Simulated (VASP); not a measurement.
# Be4SeS3 (an interface model) in VASP: a series of runs

Runs on Be4SeS3 (an interface model). Level: PBEsol. Tasks: single point.

Program: VASP 6.6.1. These are calculated values, not measurements. Logs are shortened: lines on timing, memory, paths and dates and some standing lists are left out, and cuts for length are marked.

## (1) The cell of the first run

The cell holds layers of an interface, 16 atoms: a = 3.421 Å, b = 3.421 Å, c = 19.864 Å, α = 90.00°, β = 90.00°, γ = 90.00°.

## (2) Single point, PBEsol

INCAR

```
SYSTEM = Be4SeS3
PREC = Accurate
ENCUT = 520
EDIFF = 1E-6
ISMEAR = -1
SIGMA = 0.05
LREAL = .False.
LASPH = .True.
NELM = 120
ALGO = Normal
ISIF = 2
LWAVE = .False.
LCHARG = .False.
GGA = PS
NBANDS = 46
GGA_COMPAT = .False.
```

KPOINTS

```
Automatic mesh
0
Gamma
  6 6 1
  0 0 0
```

POSCAR

```
Be4SeS3
1.0
    2.4189980000      2.4189980000      0.0000000000
   -2.4189980000      2.4189980000      0.0000000000
    0.0000000000      0.0000000000     19.8640058315
Be S Se
8 6 2
Direct
    0.0000000000      0.0000000000      0.0004270000
    0.0000000000      0.0000000000      0.2436330000
    0.0000000000      0.0000000000      0.4871490000
    0.0000000000      0.0000000000      0.7303540000
    0.5000000000      0.5000000000      0.1218940000
    0.5000000000      0.5000000000      0.3653910000
    0.5000000000      0.5000000000      0.6088870000
    0.5000000000      0.5000000000      0.8653910000
    0.5000000000      0.0000000000      0.0609260000
    0.5000000000      0.0000000000      0.3045120000
    0.5000000000      0.0000000000      0.5480260000
    0.0000000000      0.5000000000      0.1827550000
    0.0000000000      0.5000000000      0.4262690000
    0.0000000000      0.5000000000      0.6698550000
    0.5000000000      0.0000000000      0.7981050000
    0.0000000000      0.5000000000      0.9326760000
```

Potentials or basis: VASP PAW PBE potentials, release 64 (Be, S, Se).

Launch:

```
> cat potpaw_PBE.64/Be/POTCAR potpaw_PBE.64/S/POTCAR potpaw_PBE.64/Se/POTCAR > POTCAR
> mpirun -np 1 vasp_std > vasp.out
```

OUTCAR:

```text
SYSTEM = Be4SeS3
   PREC = Accurate
   ENCUT = 520
   EDIFF = 1E-6
   ISMEAR = -1
   LREAL = .False.
   LASPH = .True.
   NELM = 120
   ISIF = 2
   GGA = PS

 ion  position               nearest neighbor table
   1  0.000  0.000  0.000-   9 2.09   9 2.09  16 2.18  16 2.18
   2  0.000  0.000  0.244-  12 2.09  12 2.09  10 2.09  10 2.09
   3  0.000  0.000  0.487-  11 2.09  11 2.09  13 2.09  13 2.09
   4  0.000  0.000  0.730-  14 2.09  14 2.09  15 2.18  15 2.18
   5  0.500  0.500  0.122-  12 2.09  12 2.09   9 2.10   9 2.10
   6  0.500  0.500  0.365-  13 2.09  13 2.09  10 2.09  10 2.09
[... 8 lines left out ...]
  15  0.500  0.000  0.798-   8 2.17   8 2.17   4 2.18   4 2.18
  16  0.000  0.500  0.933-   8 2.17   8 2.17   1 2.18   1 2.18

  LATTYP: Found a simple tetragonal cell.
 ALAT       =     3.4209797790
 C/A-ratio  =     5.8065253568

  Lattice vectors:

 A1 = (   2.4189980000,   2.4189980000,   0.0000000000)
 A2 = (  -2.4189980000,   2.4189980000,   0.0000000000)
 A3 = (   0.0000000000,   0.0000000000,  19.8640058315)

Analysis of symmetry for initial positions (statically):
=====================================================================
 Subroutine PRICEL returns:
 Original cell was already a primitive cell.

 Routine SETGRP: Setting up the symmetry group for a
 simple tetragonal supercell.

 Subroutine GETGRP returns: Found  8 space group operations
 (whereof  4 operations were pure point group operations)
 out of a pool of 16 trial point group operations.

The static configuration has the point symmetry C_2v.
 The point group associated with its full space group is D_2d.

Analysis of symmetry for dynamics (positions and initial velocities):
=====================================================================
 Subroutine PRICEL returns:
 Original cell was already a primitive cell.

 Routine SETGRP: Setting up the symmetry group for a
 simple tetragonal supercell.

 Subroutine GETGRP returns: Found  8 space group operations
 (whereof  4 operations were pure point group operations)
 out of a pool of 16 trial point group operations.

The dynamic configuration has the point symmetry C_2v.
 The point group associated with its full space group is D_2d.

 Subroutine INISYM returns: Found  8 space group operations
 (whereof  4 operations are pure point group operations),
 and found     1 'primitive' translations

----------------------------------------------------------------------------------------

                                     Primitive cell

  volume of cell :     232.4705

  direct lattice vectors                    reciprocal lattice vectors
     2.418998000  2.418998000  0.000000000     0.206697153  0.206697153  0.000000000
    -2.418998000  2.418998000  0.000000000    -0.206697153  0.206697153  0.000000000
     0.000000000  0.000000000 19.864005831     0.000000000  0.000000000  0.050342313

  length of vectors
     3.420979779  3.420979779 19.864005831     0.292313917  0.292313917  0.050342313

  position of ions in fractional coordinates (direct lattice)
     0.000000000  0.000000000  0.000427000
     0.000000000  0.000000000  0.243633000
     0.000000000  0.000000000  0.487149000
     0.000000000  0.000000000  0.730354000
     0.500000000  0.500000000  0.121894000
     0.500000000  0.500000000  0.365391000
[... 8 lines left out ...]
     0.500000000  0.000000000  0.798105000
     0.000000000  0.500000000  0.932676000

  ion indices of the primitive-cell ions
   primitive index   ion index
                 1           1
                 2           2
                 3           3
                 4           4
                 5           5
                 6           6
[... 8 lines left out ...]
                15          15
                16          16

----------------------------------------------------------------------------------------

 KPOINTS: Automatic mesh

Automatic generation of k-mesh.
 Grid dimensions read from file:
 generate k-points for:    6    6    1

 Generating k-lattice:

  Cartesian coordinates                     Fractional coordinates (reciprocal lattice)
     0.034449526  0.034449526  0.000000000     0.166666667  0.000000000  0.000000000
    -0.034449526  0.034449526  0.000000000     0.000000000  0.166666667  0.000000000
     0.000000000  0.000000000  0.050342313     0.000000000  0.000000000  1.000000000

  Length of vectors
     0.048718986  0.048718986  0.050342313

  Shift w.r.t. Gamma in fractional coordinates (k-lattice)
     0.000000000  0.000000000  0.000000000

 Subroutine IBZKPT returns following result:
 ===========================================

 Found     10 irreducible k-points:

 Following reciprocal coordinates:
            Coordinates               Weight
  0.000000  0.000000  0.000000      1.000000
  0.166667  0.000000  0.000000      4.000000
  0.333333  0.000000  0.000000      4.000000
  0.500000  0.000000  0.000000      2.000000
  0.166667  0.166667  0.000000      4.000000
  0.333333  0.166667  0.000000      8.000000
  0.500000  0.166667  0.000000      4.000000
  0.333333  0.333333  0.000000      4.000000
  0.500000  0.333333  0.000000      4.000000
  0.500000  0.500000  0.000000      1.000000
   k-points           NKPTS =     10   k-points in BZ     NKDIM =     10   number of bands    NBANDS=     46
   number of dos      NEDOS =    301   number of ions     NIONS =     16
   total plane-waves  NPLWV = 117600
   dimension x,y,z NGX =    28 NGY =   28 NGZ =  150
   dimension x,y,z NGXF=    56 NGYF=   56 NGZF=  300
   ions per type =               8   6   2
   NGX,Y,Z   is equivalent  to a cutoff of  13.61, 13.61, 12.55 a.u.
   NGXF,Y,Z  is equivalent  to a cutoff of  27.21, 27.21, 25.11 a.u.
 SYSTEM =  Be4SeS3
   PREC   = accura    normal or accurate (medium, high low for compatibility)
   ISTART =      0    job   : 0-new  1-cont  2-samecut
   ICHARG =      2    charge: 1-file 2-atom 10-const
   ISPIN  =      1    spin polarized calculation?
   LNONCOLLINEAR =      F non collinear calculations
   LSORBIT =      F    spin-orbit coupling
   LASPH  =      T    aspherical Exc in radial PAW
   ENCUT  =  520.0 eV  38.22 Ry    6.18 a.u.   6.36  6.36 36.93*2*pi/ulx,y,z
   NELM   =    120;   NELMIN=  2; NELMDL= -5     # of ELM steps
   EDIFF  = 0.1E-05   stopping-criterion for ELM
   LREAL  =      F    real-space projection
   EDIFFG = 0.1E-04   stopping-criterion for IOM
   NSW    =      0    number of steps for IOM
   IBRION =     -1    ionic relax: 0-MD 1-quasi-New 2-CG
   NFREE  =      0    steps in history (QN), initial steepest desc. (CG)
   ISIF   =      2    stress and relaxation
   ISYM   =      2    0-nonsym 1-usesym 2-fastsym
   POTIM  = 0.5000    time-step for ionic-motion
   TEBEG  =    0.0;   TEEND  =   0.0 temperature during run
   PSTRESS=    0.0 pullay stress
   NELECT =      64.0000    total number of electrons
   NUPDOWN=      -1.0000    fix difference up-down
   EMIN   =  10.00;   EMAX   =-10.00  energy-range for DOS
   EFERMI =   0.00;   METHOD = LEGACY
   ISMEAR =    -1;   SIGMA  =   0.05  broadening in eV -4-tet -1-fermi 0-gaus
   EFERMI_NEDOS =   21; number of points for ismear=-14 and -15
   IALGO  =     38    algorithm
   IMIX   =      4    mixing-type and parameters
     AMIX     =   0.40;   BMIX     =  1.00
     AMIX_MAG =   1.60;   BMIX_MAG =  1.00
  volume/ion in A,a.u.               =      14.53        98.05
  Fermi-wavevector in a.u.,A,eV,Ry     =   1.064990  2.012539 15.431779  1.134204
  Thomas-Fermi vector in A             =   2.200527
   LORBIT       =      0    0 simple, 1 ext, 2 COOP (PROOUT), +10 PAW based schemes
   GGA     = PS    functional components
   LHFCALC =     F    Hartree Fock is set to
   AEXX    =    0.0000 exact exchange contribution
   IVDW    =     0    specifies the selected vdW correction
   LEPSILON=     F    determine dielectric tensor
   LRPA    =     F    only Hartree local field effects (RPA)
 non-spin polarized calculation
  energy-cutoff  :      520.00
  volume of cell :      232.47
 maximum number of plane-waves:      6291
 NGX is ok and might be reduce to    28
   NGX = 13   NGY = 13   NGZ = 73

 number of electron      64.0000008 magnetization

 Free energy of the ion-electron system (eV)
  ---------------------------------------------------
  ext. energy  EPLUGINS =         0.00000000
  ---------------------------------------------------
  free energy    TOTEN  =       -82.03838102 eV

  energy without entropy =      -82.03838102  energy(sigma->0) =      -82.03838102

 E-fermi :   5.6735     XC(G=0):  -9.9316

 val. band max:        4.5331183936   @ k =   0.0000   0.0000   0.0000
 cond. band min:       6.8628428511   @ k =   0.5000   0.5000   0.0000
 fundamental gap:      2.3297244576
 Fermi energy:         5.6734980863

 k-point     1 :       0.0000    0.0000    0.0000
  band No.  band energies     occupation
      1      -9.7572      2.00000
      2      -9.5409      2.00000
      3      -9.4804      2.00000
      4      -8.8789      2.00000
      5      -8.8779      2.00000
      6      -8.0956      2.00000
[... 36 lines left out ...]
     43       9.6181      0.00000
     44       9.6181      0.00000

 k-point     2 :       0.1667    0.0000    0.0000
  band No.  band energies     occupation
      1      -9.5428      2.00000
      2      -9.3383      2.00000
      3      -9.2730      2.00000
      4      -8.7138      2.00000
      5      -8.7121      2.00000
      6      -7.9970      2.00000
[... 36 lines left out ...]
     43      10.0848      0.00000
     44      10.1175      0.00000

 k-point     3 :       0.3333    0.0000    0.0000
  band No.  band energies     occupation
      1      -8.9577      2.00000
      2      -8.7997      2.00000
      3      -8.7257      2.00000
      4      -8.3338      2.00000
      5      -8.3264      2.00000
      6      -7.8865      2.00000
[... 318 lines left out ...]
     43      10.6437      0.00000
     44      10.6502      0.00000

 k-point    10 :       0.5000    0.5000    0.0000
  band No.  band energies     occupation
      1      -7.5725      2.00000
      2      -7.5725      2.00000
      3      -7.5523      2.00000
      4      -7.5521      2.00000
      5      -7.5308      2.00000
      6      -7.5308      2.00000
[... 36 lines left out ...]
     43       9.7439      0.00000
     44       9.8087      0.00000
 [bands above 44 left out]

------------------------ aborting loop because EDIFF is reached ----------------------------------------

  FORCE on cell =-STRESS in cart. coord.  units (eV):
  Direction    XX          YY          ZZ          XY          YZ          ZX
  --------------------------------------------------------------------------------------
  -------------------------------------------------------------------------------------
  Total        4.2813583      4.2813583      0.3336505      0.0000000      0.0000000      0.0000000
  in kB       29.5069490     29.5069490      2.2995060      0.0000000      0.0000000      0.0000000
  external PRESSURE =      20.4378013 kB  Pullay stress =       0.0000000 kB

 VOLUME and BASIS-vectors are now :
 -----------------------------------------------------------------------------
  energy-cutoff  :      520.00
  volume of cell :      232.47
      direct lattice vectors                 reciprocal lattice vectors
     2.418998000  2.418998000  0.000000000     0.206697153  0.206697153  0.000000000
    -2.418998000  2.418998000  0.000000000    -0.206697153  0.206697153  0.000000000
     0.000000000  0.000000000 19.864005831     0.000000000  0.000000000  0.050342313

 POSITION                                       TOTAL-FORCE (eV/Angst)
 -----------------------------------------------------------------------------------
      0.00000      0.00000      0.00848        -0.000000      0.000000      0.011585
      0.00000      0.00000      4.83953        -0.000000      0.000000     -0.000041
      0.00000      0.00000      9.67673        -0.000000      0.000000      0.000041
      0.00000      0.00000     14.50776        -0.000000      0.000000     -0.011585
      0.00000      2.41900      2.42130         0.000000     -0.000000      0.000998
      0.00000      2.41900      7.25813         0.000000     -0.000000     -0.000000
[... 8 lines left out ...]
      1.20950      1.20950     15.85356        -0.000000     -0.000000     -0.000901
     -1.20950      1.20950     18.52668        -0.000000     -0.000000      0.000901
 -----------------------------------------------------------------------------------
    total drift:                                0.000000     -0.000000      0.000460

  FREE ENERGIE OF THE ION-ELECTRON SYSTEM (eV)
  ---------------------------------------------------
  free  energy   TOTEN  =       -82.0383810232 eV

  energy  without entropy=      -82.0383810232  energy(sigma->0) =      -82.03838102
```

Wall time 2.8 min (1 thread of Intel Xeon 8481C, shared host); peak memory 0.39 GiB.

Results:

```yaml
Free_energy: -82.0384 eV
Pressure: 2.0 GPa
Largest_force: 0.012 eV/Å
Band_gap_on_the_k_mesh: 2.33 eV (least direct gap 2.46 eV)
```

Forces on the atoms (eV/Å):
```
Be   0.000  0.000  0.012
Be   0.000  0.000  0.000
Be   0.000  0.000  0.000
Be   0.000  0.000 -0.012
Be   0.000  0.000  0.001
Be   0.000  0.000  0.000
Be   0.000  0.000 -0.001
Be   0.000  0.000  0.000
S    0.000  0.000  0.004
S    0.000  0.000  0.000
S    0.000  0.000  0.001
S    0.000  0.000 -0.001
S    0.000  0.000  0.000
S    0.000  0.000 -0.004
Se   0.000  0.000 -0.001
Se   0.000  0.000  0.001
```

Levels at points of the mesh, in eV from the valence-band top:
```csv
k point,band 28,band 29,band 30,band 31,band 32,band 33,band 34,band 35,band 36,band 37
"(0.00, 0.00, 0.00)",-0.88,-0.88,-0.46,0.00,0.00,2.46,2.85,3.11,3.83,3.91
"(0.50, 0.00, 0.00)",-1.62,-1.57,-1.57,-0.44,-0.43,4.70,4.71,5.23,5.23,5.26
"(0.50, 0.50, 0.00)",-3.46,-3.18,-3.18,-3.06,-3.06,2.33,2.33,3.48,3.48,3.64
```

Caveat: the PAW data sets were made with another functional, which shifts forces and pressure a little.

(Part 1 of 2 ends here.)
